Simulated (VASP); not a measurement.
# CdF2 (Fm-3m) in VASP: single point with PBE

Aim: the single point of CdF2 with PBE.

Program: VASP 6.6.1. These are calculated values, not measurements. Logs are shortened: lines on timing, memory, paths and dates and some standing lists are left out, and cuts for length are marked.

### 1 The cell of the first run

It takes space group Fm-3m (No. 225, cubic). The conventional cell has a = 5.481 Å, b = 5.481 Å, c = 5.481 Å, α = 90.00°, β = 90.00°, γ = 90.00°. Cd (site symmetry m-3m) has 8 F at 2.37 Å within 3.1 Å. F (site symmetry -43m) has 4 Cd at 2.37 Å and 6 F at 2.74 Å within 3.1 Å.

### 2 Single point, PBE

INCAR

```
PREC = Accurate
ENCUT = 600
EDIFF = 1E-6
ISMEAR = 0
SIGMA = 0.02
LREAL = F
LASPH = T
NELM = 120
ALGO = Normal
ISIF = 2
LWAVE = F
LCHARG = F
GGA = PE
NBANDS = 20
GGA_COMPAT = F
```

KPOINTS

```
regular mesh
0
Gamma
  8 8 8
```

POSCAR

```
CdF2
1.0
    0.0000000000      2.7406366353      2.7406366353
    2.7406366353      0.0000000000      2.7406366353
    2.7406366353      2.7406366353      0.0000000000
Cd F
1 2
Direct
    0.0000000000      0.0000000000      0.0000000000
    0.2500000000      0.2500000000      0.2500000000
    0.7500000000      0.7500000000      0.7500000000
```

Potentials or basis: VASP PAW PBE potentials, release 64 (Cd, F).

Launch:

```bash
cat potpaw_PBE.64/Cd/POTCAR potpaw_PBE.64/F/POTCAR > POTCAR
mpirun -np 1 vasp_std > vasp.out
```

OUTCAR:

```text
PREC = Accurate
   ENCUT = 600
   EDIFF = 1E-6
   ISMEAR = 0
   LREAL = F
   LASPH = T
   NELM = 120
   ISIF = 2
   GGA = PE

 ion  position               nearest neighbor table
   1  0.000  0.000  0.000-   2 2.37   3 2.37   3 2.37   3 2.37   3 2.37   2 2.37   2 2.37   2 2.37

   2  0.250  0.250  0.250-   1 2.37   1 2.37   1 2.37   1 2.37
   3  0.750  0.750  0.750-   1 2.37   1 2.37   1 2.37   1 2.37

  LATTYP: Found a face centered cubic cell.
 ALAT       =     5.4812732706

  Lattice vectors:

 A1 = (   0.0000000000,   2.7406366353,   2.7406366353)
 A2 = (   2.7406366353,   0.0000000000,   2.7406366353)
 A3 = (   2.7406366353,   2.7406366353,   0.0000000000)

Analysis of symmetry for initial positions (statically):
=====================================================================
 Subroutine PRICEL returns:
 Original cell was already a primitive cell.

 Routine SETGRP: Setting up the symmetry group for a
 face centered cubic supercell.

 Subroutine GETGRP returns: Found 48 space group operations
 (whereof 48 operations were pure point group operations)
 out of a pool of 48 trial point group operations.

The static configuration has the point symmetry O_h .

Analysis of symmetry for dynamics (positions and initial velocities):
=====================================================================
 Subroutine PRICEL returns:
 Original cell was already a primitive cell.

 Routine SETGRP: Setting up the symmetry group for a
 face centered cubic supercell.

 Subroutine GETGRP returns: Found 48 space group operations
 (whereof 48 operations were pure point group operations)
 out of a pool of 48 trial point group operations.

The dynamic configuration has the point symmetry O_h .

 Subroutine INISYM returns: Found 48 space group operations
 (whereof 48 operations are pure point group operations),
 and found     1 'primitive' translations

----------------------------------------------------------------------------------------

                                     Primitive cell

  volume of cell :      41.1703

  direct lattice vectors                    reciprocal lattice vectors
     0.000000000  2.740636635  2.740636635    -0.182439362  0.182439362  0.182439362
[... 82 lines left out ...]
   ISPIN  =      1    spin polarized calculation?
   LNONCOLLINEAR =      F non collinear calculations
   LSORBIT =      F    spin-orbit coupling
   LASPH  =      T    aspherical Exc in radial PAW
   ENCUT  =  600.0 eV  44.10 Ry    6.64 a.u.   7.74  7.74  7.74*2*pi/ulx,y,z
   NELM   =    120;   NELMIN=  2; NELMDL= -5     # of ELM steps
   EDIFF  = 0.1E-05   stopping-criterion for ELM
   LREAL  =      F    real-space projection
   EDIFFG = 0.1E-04   stopping-criterion for IOM
   NSW    =      0    number of steps for IOM
   IBRION =     -1    ionic relax: 0-MD 1-quasi-New 2-CG
   NFREE  =      0    steps in history (QN), initial steepest desc. (CG)
   ISIF   =      2    stress and relaxation
   ISYM   =      2    0-nonsym 1-usesym 2-fastsym
   POTIM  = 0.5000    time-step for ionic-motion
   TEBEG  =    0.0;   TEEND  =   0.0 temperature during run
   PSTRESS=    0.0 pullay stress
   NELECT =      26.0000    total number of electrons
   NUPDOWN=      -1.0000    fix difference up-down
   EMIN   =  10.00;   EMAX   =-10.00  energy-range for DOS
   EFERMI =   0.00;   METHOD = LEGACY
   ISMEAR =     0;   SIGMA  =   0.02  broadening in eV -4-tet -1-fermi 0-gaus
   EFERMI_NEDOS =   21; number of points for ismear=-14 and -15
   IALGO  =     38    algorithm
   IMIX   =      4    mixing-type and parameters
     AMIX     =   0.40;   BMIX     =  1.00
     AMIX_MAG =   1.60;   BMIX_MAG =  1.00
  volume/ion in A,a.u.               =      13.72        92.61
  Fermi-wavevector in a.u.,A,eV,Ry     =   1.404552  2.654218 26.841115  1.972766
  Thomas-Fermi vector in A             =   2.527102
   LORBIT       =      0    0 simple, 1 ext, 2 COOP (PROOUT), +10 PAW based schemes
   GGA     = PE    functional components
   LHFCALC =     F    Hartree Fock is set to
   AEXX    =    0.0000 exact exchange contribution
   IVDW    =     0    specifies the selected vdW correction
   LEPSILON=     F    determine dielectric tensor
   LRPA    =     F    only Hartree local field effects (RPA)
 non-spin polarized calculation
 Gauss-broadening in eV      SIGMA  =   0.02
  energy-cutoff  :      600.00
  volume of cell :       41.17
 maximum number of plane-waves:      1387
   NGX = 15   NGY = 15   NGZ = 15

 number of electron      25.9999991 magnetization

 Free energy of the ion-electron system (eV)
  ---------------------------------------------------
  ext. energy  EPLUGINS =         0.00000000
  ---------------------------------------------------
  free energy    TOTEN  =       -10.90849037 eV

  energy without entropy =      -10.90849037  energy(sigma->0) =      -10.90849037

 E-fermi :  -1.4806     XC(G=0): -10.1346

 val. band max:       -1.6867556460   @ k =  -0.2500   0.5000   0.2500
 cond. band min:       1.2009961534   @ k =   0.0000   0.0000   0.0000
 fundamental gap:      2.8877517994
 Fermi energy:        -1.4805520433

 k-point     1 :       0.0000    0.0000    0.0000
  band No.  band energies     occupation
      1     -22.2203      2.00000
      2     -21.2514      2.00000
      3      -7.1664      2.00000
      4      -7.1664      2.00000
      5      -7.1664      2.00000
      6      -6.1709      2.00000
[... 541 lines left out ...]
     19      16.6554      0.00000
     20      20.1525      0.00000

 [... further k-points ...]

------------------------ aborting loop because EDIFF is reached ----------------------------------------

  FORCE on cell =-STRESS in cart. coord.  units (eV):
  Direction    XX          YY          ZZ          XY          YZ          ZX
  --------------------------------------------------------------------------------------
  -------------------------------------------------------------------------------------
  Total        0.0991435      0.0991435      0.0991435     -0.0000000      0.0000000     -0.0000000
  in kB        3.8582504      3.8582504      3.8582504     -0.0000000      0.0000000     -0.0000000
  external PRESSURE =       3.8582504 kB  Pullay stress =       0.0000000 kB

 VOLUME and BASIS-vectors are now :
 -----------------------------------------------------------------------------
  energy-cutoff  :      600.00
  volume of cell :       41.17
      direct lattice vectors                 reciprocal lattice vectors
     0.000000000  2.740636635  2.740636635    -0.182439362  0.182439362  0.182439362
     2.740636635  0.000000000  2.740636635     0.182439362 -0.182439362  0.182439362
     2.740636635  2.740636635  0.000000000     0.182439362  0.182439362 -0.182439362

 POSITION                                       TOTAL-FORCE (eV/Angst)
 -----------------------------------------------------------------------------------
      0.00000      0.00000      0.00000        -0.000000      0.000000     -0.000000
      1.37032      1.37032      1.37032         0.000000      0.000000      0.000000
      4.11095      4.11095      4.11095        -0.000000     -0.000000     -0.000000
 -----------------------------------------------------------------------------------
    total drift:                                0.000000     -0.000000      0.000000

  FREE ENERGIE OF THE ION-ELECTRON SYSTEM (eV)
  ---------------------------------------------------
  free  energy   TOTEN  =       -10.9084903699 eV

  energy  without entropy=      -10.9084903699  energy(sigma->0) =      -10.90849037
```

OSZICAR:

```text
N       E                     dE             d eps       ncg     rms          rms(c)
DAV:   1     0.215536010473E+03    0.21554E+03   -0.16685E+04  1184   0.146E+03
DAV:   2    -0.269255375822E+01   -0.21823E+03   -0.20944E+03  1256   0.361E+02
DAV:   3    -0.126401826971E+02   -0.99476E+01   -0.99147E+01  1312   0.839E+01
DAV:   4    -0.126886739338E+02   -0.48491E-01   -0.48488E-01  1244   0.594E+00
DAV:   5    -0.126888537881E+02   -0.17985E-03   -0.17985E-03  1320   0.330E-01    0.963E+00
DAV:   6    -0.108823074928E+02    0.18065E+01   -0.41713E+00  1480   0.390E+01    0.688E+00
DAV:   7    -0.109277902135E+02   -0.45483E-01   -0.94216E-01  1184   0.878E+00    0.392E+00
DAV:   8    -0.109179670757E+02    0.98231E-02   -0.16182E-01  1200   0.364E+00    0.752E-01
DAV:   9    -0.109077970158E+02    0.10170E-01   -0.38875E-02  1388   0.226E+00    0.983E-02
DAV:  10    -0.109083572141E+02   -0.56020E-03   -0.30901E-03  1200   0.642E-01    0.127E-01
DAV:  11    -0.109084668785E+02   -0.10966E-03   -0.21082E-04  1252   0.151E-01    0.461E-02
DAV:  12    -0.109084886697E+02   -0.21791E-04   -0.69504E-05  1188   0.699E-02    0.194E-02
DAV:  13    -0.109084907506E+02   -0.20808E-05   -0.96709E-06  1244   0.254E-02    0.463E-03
DAV:  14    -0.109084903699E+02    0.38063E-06   -0.10768E-06   988   0.123E-02
   1 F= -.10908490E+02 E0= -.10908490E+02  d E =-.903470E-50
```

stdout:

```text
POSCAR found type information on POSCAR CdF
 POSCAR found :  2 types and       3 ions
 scaLAPACK will be used
 LDA part: xc-table for (Slater+PW92), standard interpolation
 POSCAR, INCAR and KPOINTS ok, starting setup
 FFT: planning ... GRIDC
 FFT: planning ... GRID_SOFT
 FFT: planning ... GRID
 WAVECAR not read
 entering main loop
```

It took 26 s on 1 thread of Intel Xeon (Emerald Rapids), shared host; peak memory 0.18 GiB.

What came out:

* Free energy: -10.9085 eV
* Pressure: 0.4 GPa
* Band gap on the k mesh: 2.89 eV (least direct gap 3.45 eV)

A k mesh can miss the band edges.
